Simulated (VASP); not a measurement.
Wanted: the native input for a VASP 6.6.1 run.

| Item | Value |
| --- | --- |
| Task | relaxation of the atoms |
| Functional | LDA |
| Potentials or basis | VASP PAW LDA potentials, release 64 (Al, Au, Ir) |
| Cutoff | 520 eV |
| k mesh | 5 × 5 × 5 |
| Occupations | fermi-dirac, width 0.1 eV |
| Spin | no spin polarisation |
| Dipole correction | no |
| Further INCAR settings | ALGO = Normal; EDIFF = 1e-06; IBRION = 2; EDIFFG = -0.03; NSW = 60 |

The structure of Al2IrAu4 lies in POSCAR:

```
Al2IrAu4
1.0
    0.0000000000      5.2028280000      0.0000000000
    5.2028280000      0.0000000000      0.0000000000
    2.6014140000      2.6014140000     -5.2470230000
Al Au Ir
2 4 1
Direct
    0.7500000000      0.2500000000      0.5000000000
    0.5000000000      0.5000000000      0.0000000000
    0.3750000000      0.3750000000      0.7500000000
    0.6250000000      0.1250000000      0.2500000000
    0.8750000000      0.8750000000      0.7500000000
    0.1250000000      0.6250000000      0.2500000000
    0.0000000000      0.0000000000      0.0000000000
```

One way to write it, as run:

INCAR

```
PREC = Accurate
ENCUT = 520
EDIFF = 1E-6
ISMEAR = -1
SIGMA = 0.1
LREAL = False
LASPH = True
NELM = 100
ALGO = Normal
ISIF = 2
LWAVE = False
LCHARG = False
IBRION = 2
NSW = 60
EDIFFG = -0.03
```

KPOINTS

```
Automatic mesh
0
Gamma
  5 5 5
```

Potentials or basis: VASP PAW LDA potentials, release 64 (Al, Au, Ir).

The run is started by

```console
$ cat potpaw_LDA.64/Al/POTCAR potpaw_LDA.64/Au/POTCAR potpaw_LDA.64/Ir/POTCAR > POTCAR
$ mpirun -np 1 vasp_std > vasp.out
```

Results of the run:

| Quantity | Value |
| --- | --- |
| Energy gained by relaxing | 788.4 meV/atom |
| Ionic steps | 13 |
| Pressure after relaxing | -2.8 GPa |
| Largest force after relaxing | 0.011 eV/Å |
| Band gap on the k mesh | zero (an odd number of electrons rules out a gap without spin polarisation) |

Caveat: spin-orbit coupling is left out, which moves the levels of the heavy elements.

Wall time 18 min on 1 thread of Intel(R) Xeon(R) Platinum 8259CL CPU @ 2.50GHz (Skylake/Cascade Lake), on a shared host, peak memory 0.28 GiB.
